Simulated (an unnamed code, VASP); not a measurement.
# One calculation of SiSO, two programs

File POSCAR:

```
SiSO
1.0
    2.9902934270      0.0000000000      0.0000000000
   -1.4951467135      2.5896700725      0.0000000000
    0.0000000000      0.0000000000     28.4059763536
Si O S
1 1 1
Direct
    0.0000000000      0.0000000000      0.3227333829
    0.3333333333      0.6666666667      0.3529196657
    0.6666666667      0.3333333333      0.2748511574
```

INCAR.step1

```
PREC     = Accurate       # precision mode
ENCUT    = 520            # plane-wave cutoff, eV
EDIFF    = 1E-5           # SCF threshold, eV
ISMEAR   = 0              # smearing method
SIGMA    = 0.01           # smearing width, eV
LREAL    = F              # projectors in reciprocal space
LASPH    = T              # aspherical terms in the spheres
NELM     = 100            # most SCF steps
ALGO     = Normal         # electronic algorithm
ISIF     = 2              # what is computed and relaxed
LWAVE    = T              # write WAVECAR
LCHARG   = F              # write CHGCAR
LDIPOL   = T            
IDIPOL   = 3            
DIPOL    = 0.5 0.5 0.317
NBANDS   = 15             # bands
GGA      = PE             # functional
```

File INCAR.step2:

```
PREC     = Accurate       # precision mode
ENCUT    = 520            # plane-wave cutoff, eV
EDIFF    = 1E-6           # SCF threshold, eV
ISMEAR   = 0              # smearing method
SIGMA    = 0.01           # smearing width, eV
LREAL    = F              # projectors in reciprocal space
LASPH    = T              # aspherical terms in the spheres
NELM     = 100            # most SCF steps
ALGO     = Normal         # electronic algorithm
ISIF     = 2              # what is computed and relaxed
LWAVE    = F              # write WAVECAR
LCHARG   = F              # write CHGCAR
LDIPOL   = T            
IDIPOL   = 3            
DIPOL    = 0.5 0.5 0.317
METAGGA  = R2SCAN         # meta-GGA
LHFCALC  = T              # exact exchange
AEXX     = 0.1            # exact-exchange fraction
LMIXTAU  = T            
PRECFOCK = Normal       
NBANDS   = 15             # bands
ISTART   = 1
```

KPOINTS

```
regular mesh
0
Gamma
  6 6 1
```

Input for the unnamed code:

```yaml
crystal:
  lattice:
    - [2.990293427, 0.0, 0.0]
    - [-1.4951467135, 2.5896700725, 0.0]
    - [0.0, 0.0, 28.4059763536]
  atoms:
    - { symbol: Si, position: [0.0, 0.0, 0.3227333829] }
    - { symbol: O, position: [0.3333333333, 0.6666666667, 0.3529196657] }
    - { symbol: S, position: [0.6666666667, 0.3333333333, 0.2748511574] }
  periodic: [true, true, false]
kpoints:
  mp_grid: { grid: [6, 6, 1] }
  band_path:
    path: [[0.0, 0.0, 0.0], [0.5, 0.0, 0.0], [0.3333333333, 0.3333333333, 0.0]]
    npoints: 1
hamiltonian:
  xc: r2scanh
scf:
  occupations: { method: fixed }
  n_extra_bands: 4
output:
  forces: true
  stress: true
  eigenvalues: true
```

Alike in both runs: task single point; functional r2SCANh; k mesh 6 × 6 × 1; no spin polarisation.

```csv
,VASP,unnamed code
version,VASP 6.6.1,unnamed code
potentials or method,"VASP PAW PBE potentials, release 64 (Si, O, S)","plane waves, PAW"
plane-wave cutoff (eV),520,500
occupations,"gaussian, width 0.01 eV",fixed
valence electrons in the cell,16,16
```

|  | VASP | unnamed code | unnamed code less VASP |
| --- | --- | --- | --- |
| gap on the k mesh at the Fermi level (eV) | 2.47 | 2.48 | +0.014 |
| rms of the force components (eV/Å) | 0.081 | 0.076 | -0.0055 |

VASP's potentials were made for PBE, not for r2SCANh. Atom by atom the forces differ by 0.021 eV/Å (rms over components). The unnamed code's warnings: stress exchange threshold loose, stress scf threshold loose.

Cost of the runs:

- unnamed code: 32 s of wall time on 4 threads of an Intel Xeon Platinum 8488C (Sapphire Rapids), started by `dft run input.yaml --threads 4 --pin off --max-ram 5529MiB --backend cpu --events-out ev --progress --plain --runs-dir out`.

Each run was timed once on a shared host, so it is rough. A run may also have computed things that aren't shown. The unnamed code was a development build. These times show the scale of the cost.
